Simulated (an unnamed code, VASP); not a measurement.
# Cd3HgTe4 in VASP and in the unnamed code

```
Cd Hg Te
1.0
     6.62934    0.00000    0.00000
     0.00000    6.62934    0.00000
     0.00000    0.00000    6.62934
Cd Hg Te
3 1 4
Direct
  0.00000 0.50000 0.50000
  0.50000 0.00000 0.50000
  0.50000 0.50000 0.00000
  0.00000 0.00000 0.00000
  0.74905 0.74905 0.25095
  0.74905 0.25095 0.74905
  0.25095 0.74905 0.74905
  0.25095 0.25095 0.25095
```

Alike in both runs: functional PBE; k mesh 6 × 6 × 6; occupations gaussian, width 0.01 eV; no spin polarisation.

The unnamed code relaxed the structure, and its values are those at the end. VASP's run is a single point on that final structure, the one shown.

|  | VASP | unnamed code |
| --- | --- | --- |
| version | VASP 6.6.1 | unnamed code |
| potentials or method | VASP PAW PBE potentials, release 64 (Cd, Hg, Te) | scalar-relativistic, plane waves, PAW |
| plane-wave cutoff (eV) | 520 | 420 |
| valence electrons in the cell | 72 | 144 |

```csv
,VASP,unnamed code,unnamed code less VASP
gap on the k mesh at the Fermi level (eV),0.18,0.18,+0.004
least direct gap on the mesh (eV),0.18,0.18,+0.004
pressure (GPa),0.0,0.0,-0.09
```

VASP's potentials hold 72 valence electrons a cell and the unnamed code's 144, so a difference there can come from the potentials and not from the codes.

Spin-orbit coupling is off throughout.

Cost of the runs:

- unnamed code: 9.5 s of wall time on 4 threads of an AMD EPYC 9R45 (Zen 5), started by `dft run input.yaml --threads 4 --pin off --max-ram 8192MiB --backend cpu --events-out ev --progress --plain --runs-dir out`.

Each time is that of a single run on a host shared with other jobs, which can slow it. The unnamed code's time covers its whole relaxation, of 2 steps. The unnamed code was a development build.
